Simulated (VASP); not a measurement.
Set up this calculation in VASP 6.6.1, as the native input.

* Task: single point
* Functional: PBEsol
* Potentials or basis: VASP PAW PBE potentials, release 64 (Ti_sv)
* Cutoff: 520 eV
* k mesh: 14 × 14 × 14
* Occupations: gaussian, width 0.15 eV
* Spin: no spin polarisation
* Dipole correction: no
* Further INCAR settings: ALGO = Fast; EDIFF = 1e-06; NBANDS = 19

The structure of Ti lies in POSCAR:

```
Ti
1.0
    0.0000000000     -3.2099008398      0.0000000000
   -3.2099008398      0.0000000000      0.0000000000
    0.0000000000      0.0000000000     -3.2099008398
Ti
2
Direct
    0.5229290572      0.5458581144      0.5000000000
   -0.0229290572     -0.0458581144      0.0000000000
```

This cell differs from its parent crystal: atoms displaced along several vibrational modes.

One way to write it, as run:

INCAR

```
  ALGO = Fast
  EDIFF = 1E-6
  ENCUT = 520
  GGA = PS
  ISIF = 2
  ISMEAR = 0
  LASPH = T
  LCHARG = F
  LREAL = F
  LWAVE = F
  NBANDS = 19
  NELM = 80
  PREC = Accurate
  SIGMA = 0.15
```

KPOINTS

```
k-points
0
Gamma
  14 14 14
```

Potentials or basis: VASP PAW PBE potentials, release 64 (Ti_sv).

Launch:

```sh
$ cat potpaw_PBE.64/Ti_sv/POTCAR > POTCAR
$ mpirun -np 1 vasp_std > vasp.out
```

Results of the run:

```yaml
Pressure: 2.4 GPa
Largest_force: 1.807 eV/Å
Band_gap_on_the_k_mesh: zero (bands 12 and 13 overlap by 1.38 eV)
```

Caveat: the cell differs from its parent crystal (atoms displaced along several vibrational modes); the PAW data sets were made with another functional, which shifts forces and pressure a little.

Wall time 12 min on 1 thread of Intel Xeon 8481C, on a shared host, peak memory 0.48 GiB.
